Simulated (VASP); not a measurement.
Input of a VASP 6.6.1 run:

Contents of INCAR:

```
ALGO = Normal
EDIFF = 1E-7
ENCUT = 520
GGA = PE
ISIF = 2
ISMEAR = -1
LASPH = T
LCHARG = F
LREAL = F
LWAVE = F
NBANDS = 50
NELM = 60
PREC = Accurate
SIGMA = 0.05
```

Contents of KPOINTS:

```
k-points
0
Gamma
  5 5 6
```

File POSCAR:

```
PbO
1.0
    5.9533246568      0.0000000000      0.0000000000
    0.0000000000      5.5480608953      0.0000000000
    0.0000000000      0.0000000000      4.8054150523
Pb O
4 4
Direct
    0.7690000000      0.5140000000      0.2500000000
    0.2310000000      0.4860000000      0.7500000000
    0.7690000000      0.9860000000      0.7500000000
    0.2310000000      0.0140000000      0.2500000000
    0.1320000000      0.5820000000      0.2500000000
    0.8680000000      0.4180000000      0.7500000000
    0.1320000000      0.9180000000      0.7500000000
    0.8680000000      0.0820000000      0.2500000000
```

Potentials or basis: VASP PAW PBE potentials, release 64 (Pb_d, O).

Launch:

```sh
$ cat potpaw_PBE.64/Pb_d/POTCAR potpaw_PBE.64/O/POTCAR > POTCAR
$ mpirun -np 1 vasp_std > vasp.out
```

Question: Predict the largest force.

Answer: 0.987 eV/Å.

Question: Estimate the pressure.

Answer: -0.9 GPa.

Question: Estimate the band gap on the k mesh.

Answer: 1.91 eV (least direct gap 2.10 eV).

Forces in eV/Å, atoms in the order of the input:
```
Pb   0.180 -0.971  0.000
Pb  -0.180  0.971  0.000
Pb   0.180  0.971  0.000
Pb  -0.180 -0.971  0.000
O    0.630  0.293  0.000
O   -0.630 -0.293  0.000
O    0.630 -0.293  0.000
O   -0.630  0.293  0.000
```

Caveat: the stress differs along the axes, from -4 to 2 GPa; spin-orbit coupling is left out, which moves the levels of the heavy elements. A hybrid or GW would open this gap; PBE tends to underestimate it.

The PBE single point behind this (8 atoms in its input) took 9.2 min (wall time) on one MPI rank of Intel Xeon 8259CL. The host was shared, so the time is rough.
